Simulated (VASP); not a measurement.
# Ba (P6_3/mmc) in VASP: notebook

The runs below take Ba through single point, relaxation of cell and atoms, with revPBE.

All numbers are computed with VASP 6.6.1; they aren't measurements. Logs are shortened: lines on timing, memory, paths and dates and some standing lists are left out, and cuts for length are marked.

## Step 1: The cell of the first run

Symmetry: P6_3/mmc, No. 194, hexagonal system. The conventional cell has a = 4.686 Å, b = 4.686 Å, c = 7.687 Å, α = 90.00°, β = 90.00°, γ = 120.00°.

This isn't the form of Ba at room conditions, which is bcc.

## Step 2: Single point, revPBE (73.09 Å³/atom)

Input file INCAR:

```
SYSTEM = Ba
PREC     = Accurate       ! precision mode
ENCUT    = 520            ! plane-wave cutoff, eV
EDIFF    = 1E-6           ! SCF threshold, eV
ISMEAR   = -1             ! smearing method
SIGMA    = 0.1            ! smearing width, eV
LREAL    = .FALSE.        ! projectors in reciprocal space
LASPH    = .TRUE.         ! aspherical terms in the spheres
NELM     = 100            ! most SCF steps
ALGO     = Normal         ! electronic algorithm
ISIF     = 2              ! what is computed and relaxed
LWAVE    = .FALSE.        ! write WAVECAR
LCHARG   = .FALSE.        ! write CHGCAR
GGA      = RE             ! functional
NBANDS   = 17             ! bands
```

Input file KPOINTS:

```
Automatic mesh
0
G
  9 9 5
  0 0 0
```

Input file POSCAR:

```
Ba
1.0
    4.6858915296      0.0000000000      0.0000000000
   -2.3429457648      4.0581011040      0.0000000000
    0.0000000000      0.0000000000      7.6874622955
Ba
2
Direct
    0.3333333333      0.6666666667      0.2500000000
    0.6666666667      0.3333333333      0.7500000000
```

Potentials or basis: VASP PAW PBE potentials, release 64 (Ba_sv).

On the command line:

```console
$ cat potpaw_PBE.64/Ba_sv/POTCAR > POTCAR
$ mpirun -np 1 vasp_std > vasp.out
```

OUTCAR:

```text
SYSTEM = Ba
   PREC = Accurate
   ENCUT = 520
   EDIFF = 1E-6
   ISMEAR = -1
   LREAL = .FALSE.
   LASPH = .TRUE.
   NELM = 100
   ISIF = 2
   GGA = RE

 ion  position               nearest neighbor table
   1  0.333  0.667  0.250-   2 4.70   2 4.70   2 4.70   2 4.70   2 4.70   2 4.70
   2  0.667  0.333  0.750-   1 4.70   1 4.70   1 4.70   1 4.70   1 4.70   1 4.70

  LATTYP: Found a hexagonal cell.
 ALAT       =     4.6858915296
 C/A-ratio  =     1.6405548970

  Lattice vectors:

 A1 = (   4.6858915296,   0.0000000000,   0.0000000000)
 A2 = (  -2.3429457648,   4.0581011040,   0.0000000000)
 A3 = (   0.0000000000,   0.0000000000,   7.6874622955)

Analysis of symmetry for initial positions (statically):
=====================================================================
 Subroutine PRICEL returns:
 Original cell was already a primitive cell.

 Routine SETGRP: Setting up the symmetry group for a
 hexagonal supercell.

 Subroutine GETGRP returns: Found 24 space group operations
 (whereof 12 operations were pure point group operations)
 out of a pool of 24 trial point group operations.

The static configuration has the point symmetry D_3d.
 The point group associated with its full space group is D_6h.

Analysis of symmetry for dynamics (positions and initial velocities):
=====================================================================
 Subroutine PRICEL returns:
 Original cell was already a primitive cell.

 Routine SETGRP: Setting up the symmetry group for a
 hexagonal supercell.

 Subroutine GETGRP returns: Found 24 space group operations
 (whereof 12 operations were pure point group operations)
 out of a pool of 24 trial point group operations.

The dynamic configuration has the point symmetry D_3d.
 The point group associated with its full space group is D_6h.

 Subroutine INISYM returns: Found 24 space group operations
 (whereof 12 operations are pure point group operations),
 and found     1 'primitive' translations

----------------------------------------------------------------------------------------

                                     Primitive cell

  volume of cell :     146.1834

  direct lattice vectors                    reciprocal lattice vectors
     4.685891530  0.000000000  0.000000000     0.213406562  0.123210336  0.000000000
    -2.342945765  4.058101104  0.000000000     0.000000000  0.246420672  0.000000000
     0.000000000  0.000000000  7.687462295     0.000000000  0.000000000  0.130081939

  length of vectors
     4.685891530  4.685891530  7.687462295     0.246420672  0.246420672  0.130081939

  position of ions in fractional coordinates (direct lattice)
     0.333333333  0.666666667  0.250000000
     0.666666667  0.333333333  0.750000000

  ion indices of the primitive-cell ions
   primitive index   ion index
                 1           1
                 2           2

----------------------------------------------------------------------------------------

 KPOINTS: Automatic mesh

Automatic generation of k-mesh.
 Grid dimensions read from file:
 generate k-points for:    9    9    5

 Generating k-lattice:

  Cartesian coordinates                     Fractional coordinates (reciprocal lattice)
     0.023711840  0.013690037  0.000000000     0.111111111  0.000000000  0.000000000
     0.000000000  0.027380075  0.000000000     0.000000000  0.111111111  0.000000000
     0.000000000  0.000000000  0.026016388     0.000000000  0.000000000  0.200000000

  Length of vectors
     0.027380075  0.027380075  0.026016388

  Shift w.r.t. Gamma in fractional coordinates (k-lattice)
     0.000000000  0.000000000  0.000000000

 Subroutine IBZKPT returns following result:
 ===========================================

 Found     36 irreducible k-points:

 Following reciprocal coordinates:
            Coordinates               Weight
  0.000000  0.000000  0.000000      1.000000
  0.111111 -0.000000  0.000000      6.000000
  0.222222 -0.000000  0.000000      6.000000
  0.333333  0.000000  0.000000      6.000000
  0.444444 -0.000000  0.000000      6.000000
  0.111111  0.111111  0.000000      6.000000
[... 16 lines left out ...]
  0.333333  0.222222  0.200000     24.000000
  0.333333  0.333333  0.200000      4.000000
 [... further k-points ...]
   k-points           NKPTS =     36   k-points in BZ     NKDIM =     36   number of bands    NBANDS=     17
   number of dos      NEDOS =    301   number of ions     NIONS =      2
   total plane-waves  NPLWV =  77760
   dimension x,y,z NGX =    36 NGY =   36 NGZ =   60
   dimension x,y,z NGXF=    72 NGYF=   72 NGZF=  120
   ions per type =               2
   NGX,Y,Z   is equivalent  to a cutoff of  12.77, 12.77, 12.98 a.u.
   NGXF,Y,Z  is equivalent  to a cutoff of  25.54, 25.54, 25.95 a.u.
 SYSTEM =  Ba
   PREC   = accura    normal or accurate (medium, high low for compatibility)
   ISTART =      0    job   : 0-new  1-cont  2-samecut
   ICHARG =      2    charge: 1-file 2-atom 10-const
   ISPIN  =      1    spin polarized calculation?
   LNONCOLLINEAR =      F non collinear calculations
   LSORBIT =      F    spin-orbit coupling
   LASPH  =      T    aspherical Exc in radial PAW
   ENCUT  =  520.0 eV  38.22 Ry    6.18 a.u.   8.71  8.71 14.29*2*pi/ulx,y,z
   NELM   =    100;   NELMIN=  2; NELMDL= -5     # of ELM steps
   EDIFF  = 0.1E-05   stopping-criterion for ELM
   LREAL  =      F    real-space projection
   EDIFFG = 0.1E-04   stopping-criterion for IOM
   NSW    =      0    number of steps for IOM
   IBRION =     -1    ionic relax: 0-MD 1-quasi-New 2-CG
   NFREE  =      0    steps in history (QN), initial steepest desc. (CG)
   ISIF   =      2    stress and relaxation
   ISYM   =      2    0-nonsym 1-usesym 2-fastsym
   POTIM  = 0.5000    time-step for ionic-motion
   TEBEG  =    0.0;   TEEND  =   0.0 temperature during run
   PSTRESS=    0.0 pullay stress
   NELECT =      20.0000    total number of electrons
   NUPDOWN=      -1.0000    fix difference up-down
   EMIN   =  10.00;   EMAX   =-10.00  energy-range for DOS
   EFERMI =   0.00;   METHOD = LEGACY
   ISMEAR =    -1;   SIGMA  =   0.10  broadening in eV -4-tet -1-fermi 0-gaus
   EFERMI_NEDOS =   21; number of points for ismear=-14 and -15
   IALGO  =     38    algorithm
   IMIX   =      4    mixing-type and parameters
     AMIX     =   0.40;   BMIX     =  1.00
[... 22 lines left out ...]
  ext. energy  EPLUGINS =         0.00000000
  ---------------------------------------------------
  free energy    TOTEN  =        -3.44659826 eV

  energy without entropy =       -3.32195341  energy(sigma->0) =       -3.38427584

 E-fermi :   1.2937     XC(G=0):  -6.8681

 val. band max:        1.2931910641   @ k =   0.3333   0.3333   0.0000
 cond. band min:       1.2981375166   @ k =   0.3333   0.2222   0.0000
 fundamental gap:      0.0049464525
 Fermi energy:         1.2936744317

 k-point     1 :       0.0000    0.0000    0.0000
  band No.  band energies     occupation
      1     -27.8953      2.00000
      2     -27.8757      2.00000
      3     -13.1925      2.00000
      4     -12.9572      2.00000
      5     -12.9572      2.00000
      6     -12.9211      2.00000
[... 9 lines left out ...]
     16       3.2761      0.00000
     17       3.7323      0.00000

 k-point     2 :       0.1111   -0.0000    0.0000
  band No.  band energies     occupation
      1     -27.8932      2.00000
      2     -27.8747      2.00000
      3     -13.1819      2.00000
      4     -12.9824      2.00000
      5     -12.9650      2.00000
      6     -12.9469      2.00000
[... 9 lines left out ...]
     16       3.4317      0.00000
     17       3.4678      0.00000

 k-point     3 :       0.2222   -0.0000    0.0000
  band No.  band energies     occupation
      1     -27.8877      2.00000
      2     -27.8721      2.00000
      3     -13.1528      2.00000
      4     -13.0463      2.00000
      5     -13.0109      2.00000
      6     -12.9842      2.00000
[... 9 lines left out ...]
     16       3.5253      0.00000
     17       3.5523      0.00000

 k-point     4 :       0.3333    0.0000    0.0000
  band No.  band energies     occupation
      1     -27.8810      2.00000
      2     -27.8697      2.00000
      3     -13.1187      2.00000
      4     -13.1131      2.00000
      5     -13.0804      2.00000
      6     -13.0050      2.00000
[... 9 lines left out ...]
     16       4.0813      0.00000
     17       4.2838      0.00000

 k-point     5 :       0.4444   -0.0000    0.0000
  band No.  band energies     occupation
      1     -27.8759      2.00000
      2     -27.8687      2.00000
      3     -13.1658      2.00000
      4     -13.1242      2.00000
      5     -13.0782      2.00000
      6     -13.0183      2.00000
[... 9 lines left out ...]
     16       4.8500      0.00000
     17       5.1259      0.00000

 k-point     6 :       0.1111    0.1111    0.0000
  band No.  band energies     occupation
      1     -27.8894      2.00000
      2     -27.8729      2.00000
      3     -13.1620      2.00000
      4     -13.0206      2.00000
      5     -13.0030      2.00000
      6     -12.9692      2.00000
[... 9 lines left out ...]
     16       3.3800      0.00000
     17       3.4210      0.00000

 k-point     7 :       0.2222    0.1111    0.0000
  band No.  band energies     occupation
      1     -27.8833      2.00000
      2     -27.8704      2.00000
      3     -13.1273      2.00000
      4     -13.0831      2.00000
      5     -13.0606      2.00000
      6     -12.9979      2.00000
[... 9 lines left out ...]
     16       3.6897      0.00000
     17       4.0301      0.00000

 k-point     8 :       0.3333    0.1111    0.0000
  band No.  band energies     occupation
      1     -27.8772      2.00000
      2     -27.8689      2.00000
      3     -13.1415      2.00000
      4     -13.1054      2.00000
      5     -13.0879      2.00000
      6     -13.0242      2.00000
[... 9 lines left out ...]
     16       4.2292      0.00000
     17       4.6822      0.00000
[... 203 lines left out ...]
      1     -27.8820      2.00000
      2     -27.8716      2.00000
      3     -13.1323      2.00000
      4     -13.0766      2.00000
      5     -13.0536      2.00000
      6     -12.9988      2.00000
[... 9 lines left out ...]
     16       3.7225      0.00000
     17       4.2076      0.00000

 k-point    20 :       0.3333    0.1111    0.2000
  band No.  band energies     occupation
      1     -27.8764      2.00000
      2     -27.8697      2.00000
      3     -13.1559      2.00000
      4     -13.1225      2.00000
      5     -13.0583      2.00000
      6     -13.0191      2.00000
[... 9 lines left out ...]
     16       4.1712      0.00000
     17       4.6240      0.00000

 k-point    21 :       0.4444    0.1111    0.2000
  band No.  band energies     occupation
      1     -27.8738      2.00000
      2     -27.8692      2.00000
      3     -13.1746      2.00000
      4     -13.1392      2.00000
      5     -13.0520      2.00000
      6     -13.0209      2.00000
[... 9 lines left out ...]
     16       4.5437      0.00000
     17       4.7339      0.00000

 k-point    22 :       0.2222    0.2222    0.2000
  band No.  band energies     occupation
      1     -27.8769      2.00000
      2     -27.8698      2.00000
      3     -13.1324      2.00000
      4     -13.1186      2.00000
      5     -13.0515      2.00000
      6     -13.0339      2.00000
[... 9 lines left out ...]
     16       3.9791      0.00000
     17       4.5479      0.00000

 k-point    23 :       0.3333    0.2222    0.2000
  band No.  band energies     occupation
      1     -27.8728      2.00000
      2     -27.8692      2.00000
      3     -13.1474      2.00000
      4     -13.1241      2.00000
      5     -13.0721      2.00000
      6     -13.0322      2.00000
[... 9 lines left out ...]
     16       4.3139      0.00000
     17       4.5432      0.00000

 k-point    24 :       0.3333    0.3333    0.2000
  band No.  band energies     occupation
      1     -27.8702      2.00000
      2     -27.8702      2.00000
      3     -13.1185      2.00000
      4     -13.1122      2.00000
      5     -13.1122      2.00000
      6     -13.0542      2.00000
[... 9 lines left out ...]
     16       4.3595      0.00000
     17       4.8138      0.00000

 [... further k-points ...]
[... 5 lines left out ...]
  --------------------------------------------------------------------------------------
  -------------------------------------------------------------------------------------
  Total       -0.4187987     -0.4187987     -0.4239334      0.0000000     -0.0000000      0.0000000
  in kB       -4.5900545     -4.5900545     -4.6463307      0.0000000     -0.0000000      0.0000000
  external PRESSURE =      -4.6088133 kB  Pullay stress =       0.0000000 kB

 VOLUME and BASIS-vectors are now :
 -----------------------------------------------------------------------------
  energy-cutoff  :      520.00
  volume of cell :      146.18
      direct lattice vectors                 reciprocal lattice vectors
     4.685891530  0.000000000  0.000000000     0.213406562  0.123210336  0.000000000
    -2.342945765  4.058101104  0.000000000     0.000000000  0.246420672  0.000000000
     0.000000000  0.000000000  7.687462295     0.000000000  0.000000000  0.130081939

 POSITION                                       TOTAL-FORCE (eV/Angst)
 -----------------------------------------------------------------------------------
     -0.00000      2.70540      1.92187         0.000000     -0.000000      0.000000
      2.34295      1.35270      5.76560        -0.000000      0.000000      0.000000
 -----------------------------------------------------------------------------------
    total drift:                                0.000000     -0.000000      0.000000

  FREE ENERGIE OF THE ION-ELECTRON SYSTEM (eV)
  ---------------------------------------------------
  free  energy   TOTEN  =        -3.4465982592 eV

  energy  without entropy=       -3.3219534146  energy(sigma->0) =       -3.38427584
```

Wall time 95 s (1 thread of Oxide Virtual Turin-like, shared host); peak memory 0.25 GiB.

What came out:

| Property | Result |
| --- | --- |
| Free energy | -3.4466 eV |
| Pressure | -0.5 GPa |
| Band gap on the k mesh | zero (bands 10 and 11 overlap by 0.21 eV) |

Levels at points of the mesh, in eV from the Fermi level:
| k point | band 6 | band 7 | band 8 | band 9 | band 10 | band 11 | band 12 | band 13 | band 14 | band 15 |
| --- | --- | --- | --- | --- | --- | --- | --- | --- | --- | --- |
| (0.00, 0.00, 0.00) | -14.21 | -14.21 | -14.21 | -2.68 | -0.89 | 0.66 | 1.60 | 1.63 | 1.63 | 1.98 |

Caveat: the PAW data sets were made with another functional, which shifts forces and pressure a little; spin-orbit coupling is left out, which moves the levels of the heavy elements.

## Step 3: Single point, revPBE (75.80 Å³/atom)

This run uses another cell than the first one, of 75.80 Å³/atom.

Input file INCAR:

```
PREC = Accurate
ENCUT = 520
EDIFF = 1E-6
ISMEAR = -1
SIGMA = 0.1
LREAL = F
LASPH = T
NELM = 60
ALGO = Normal
ISIF = 2
LWAVE = F
LCHARG = F
GGA = RE
NBANDS = 17
```

Input file KPOINTS:

```
regular mesh
0
Gamma
  9 9 5
```

Input file POSCAR:

```
Ba
1.0
    4.7430421807      0.0000000000      0.0000000000
   -2.3715210903      4.1075950197      0.0000000000
    0.0000000000      0.0000000000      7.7812210761
Ba
2
Direct
    0.3333333333      0.6666666667      0.2500000000
    0.6666666667      0.3333333333      0.7500000000
```

Potentials or basis: VASP PAW PBE potentials, release 64 (Ba_sv).

On the command line:

```console
$ cat potpaw_PBE.64/Ba_sv/POTCAR > POTCAR
$ mpirun -np 1 vasp_std > vasp.out
```

It took 1.8 min on 1 thread of Oxide Virtual Turin-like, shared host; peak memory 0.25 GiB.

Results (log left out):

| Quantity | Value |
| --- | --- |
| Free energy | -3.4275 eV |
| Pressure | -0.7 GPa |
| Band gap on the k mesh | zero (bands 10 and 11 overlap by 0.19 eV) |

Levels at points of the mesh, in eV from the Fermi level:
```tsv
k point	band 7	band 8	band 9	band 10	band 11	band 12	band 13	band 14
(0.00, 0.00, 0.00)	-14.30	-14.30	-2.65	-0.88	0.59	1.57	1.60	1.60
```

Caveat: the PAW data sets were made with another functional, which shifts forces and pressure a little; spin-orbit coupling is left out, which moves the levels of the heavy elements.

## Step 4: Relaxation of cell and atoms, revPBE

This run uses another cell than the first one, of 62.50 Å³/atom.

Input file INCAR:

```
  ALGO = Normal
  EDIFF = 1E-6
  EDIFFG = -0.01
  ENCUT = 600
  GGA = RE
  IBRION = 2
  ISIF = 3
  ISMEAR = -1
  LASPH = T
  LCHARG = F
  LREAL = F
  LWAVE = F
  NELM = 60
  NSW = 80
  PREC = Accurate
  SIGMA = 0.1
```

Input file KPOINTS:

```
k-points
0
Gamma
  8 8 5
```

Input file POSCAR:

```
Ba
1.0
    4.4544873730      0.0000000000      0.0000000000
   -2.2272436865      3.8576992259      0.0000000000
    0.0000000000      0.0000000000      7.2741778801
Ba
2
Direct
    0.3333333333      0.6666666667      0.2500000000
    0.6666666667      0.3333333333      0.7500000000
```

On the command line:

```console
$ cat potpaw_PBE.64/Ba_sv/POTCAR > POTCAR
$ mpirun -np 1 vasp_std > vasp.out
```

It took 3 min on 1 thread of Oxide Virtual Turin-like, shared host; peak memory 0.27 GiB.

It converged, with:

| Quantity | Value |
| --- | --- |
| Free energy | -3.4611 eV |
| Relaxed volume | 68.23 Å³/atom |
| Relaxed cell | a = 4.582 Å, b = 4.582 Å, c = 7.506 Å, α = 90.00°, β = 90.00°, γ = 120.00° |
| Space group after relaxing (to 0.1 Å) | P6_3/mmc (No. 194) |
| Energy gained by relaxing | 12.6 meV/atom |
| Ionic steps | 4 |
| Pressure after relaxing | 0.0 GPa |
| Band gap on the k mesh | zero (bands 10 and 11 overlap by 0.25 eV) |

The path:
| step | energy change (eV) | largest force (eV/Å) | pressure (GPa) | volume (Å³) |
| --- | --- | --- | --- | --- |
| 1 | 0.0000 | 0.0000 | 0.74 | 125.00 |
| 2 | -0.0181 | 0.0000 | 0.37 | 130.27 |
| 3 | -0.0250 | 0.0000 | -0.04 | 137.26 |
| 4 | -0.0251 | 0.0000 | 0.00 | 136.47 |

Final structure:
```cif
data_structure
_symmetry_space_group_name_H-M 'P 1'
_symmetry_Int_Tables_number 1
_cell_length_a 4.5818
_cell_length_b 4.5818
_cell_length_c 7.5064
_cell_angle_alpha 90.000
_cell_angle_beta 90.000
_cell_angle_gamma 120.000
_cell_volume 136.47
loop_
_atom_site_label
_atom_site_type_symbol
_atom_site_fract_x
_atom_site_fract_y
_atom_site_fract_z
_atom_site_occupancy
Ba1 Ba 0.33333 0.66667 0.25000 1
Ba2 Ba 0.66667 0.33333 0.75000 1
```

Levels at points of the mesh, in eV from the Fermi level:
| k point | band 8 | band 9 | band 10 | band 11 | band 12 | band 13 |
| --- | --- | --- | --- | --- | --- | --- |
| (0.00, 0.00, 0.00) | -14.06 | -2.72 | -0.91 | 0.82 | 1.68 | 1.70 |
| (0.50, 0.00, 0.00) | -14.11 | -0.72 | -0.36 | -0.15 | 0.44 | 1.26 |

Caveat: the PAW data sets were made with another functional, which shifts forces and pressure a little; spin-orbit coupling is left out, which moves the levels of the heavy elements.

## Step 5: Summary

| task | cell | k mesh | cutoff (eV) | gap on the mesh (eV) | pressure (GPa) |
| --- | --- | --- | --- | --- | --- |
| single point | a = 4.686, b = 4.686, c = 7.687 Å, angles 90.0, 90.0, 120.0°, 2 atoms | 9 × 9 × 5 | 520 | none | -0.5 |
| single point | a = 4.743, b = 4.743, c = 7.781 Å, angles 90.0, 90.0, 120.0°, 2 atoms | 9 × 9 × 5 | 520 | none | -0.7 |
| relaxation of cell and atoms | relaxed from a = 4.454, b = 4.454, c = 7.274 Å, angles 90.0, 90.0, 120.0°, 2 atoms | 8 × 8 × 5 | 600 | none | 0.0 |

Alike in all rows: level revPBE; potentials or basis VASP PAW PBE potentials, release 64 (Ba_sv); no spin polarisation; smearing fermi-dirac 0.1 eV.

Caveats: the PAW data sets were made with another functional, which shifts forces and pressure a little; spin-orbit coupling is left out, which moves the levels of the heavy elements.

Absolute energies hang on the potentials; compare differences alone.

The gap in the log of VASP goes by the Fermi energy; the results here count the filled bands.